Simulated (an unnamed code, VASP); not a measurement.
## SiC12 in VASP and in the unnamed code

```
C Si
1.0
     4.93116    0.00000    0.00000
    -1.23279    3.39478    0.00000
     0.00000    0.00000   22.33593
C Si
12 1
Direct
  0.25000 0.00000 0.17908
  0.75000 0.00000 0.17908
  0.00000 0.00000 0.21092
  0.50000 0.00000 0.21092
  0.00000 0.00000 0.27463
  0.50000 0.00000 0.27463
  0.25000 0.00000 0.30570
  0.75000 0.00000 0.30570
  0.25000 0.00000 0.37238
  0.75000 0.00000 0.37238
  0.00000 0.00000 0.40007
  0.50000 0.00000 0.40007
  0.16667 0.12500 0.52543
```

Alike in both runs: task single point; functional PBE; dispersion D3(BJ); k mesh 6 × 8 × 1; occupations gaussian, width 0.05 eV; collinear spin.

|  | VASP | unnamed code |
| --- | --- | --- |
| version | VASP 6.6.1 | unnamed code |
| potentials or method | VASP PAW PBE potentials, release 64 (C, Si) | scalar-relativistic, plane waves, PAW |
| plane-wave cutoff (eV) | 520 | 420 |
| valence electrons in the cell | 52 | 52 |

The unnamed code gave:

* gap on the k mesh at the Fermi level (eV): none
* rms of the force components (eV/Å): 1.319
* net moment per atom (μB): 0.21
* size of the moment on the site where the two differ most (μB): 0.43
* work function, face that differs most (eV): 5.28

Which values does VASP return?

gap on the k mesh at the Fermi level (eV): none; rms of the force components (eV/Å): 1.264; net moment per atom (μB): 0.02; size of the moment on the site where the two differ most (μB): 0.01; work function, face that differs most (eV): 6.76.

The net moments are unlike, so the other rows may belong to different states. Site moments also hang on the region over which each program counts them. Atom by atom the forces differ by 0.171 eV/Å (rms over components). A gap of «none» marks a metal or a gap that the smearing closes.

Cost of the runs:

- unnamed code: 118 s of wall time on 2 threads of an Intel Xeon Platinum 8488C (Sapphire Rapids), started by `dft run input.yaml --threads 2 --pin off --max-ram 6144MiB --backend cpu --events-out ev --progress --plain --runs-dir out`.

Each run was timed once on a host shared with other jobs, which can slow it. A time includes anything else that the run computed. The unnamed code was a development build.
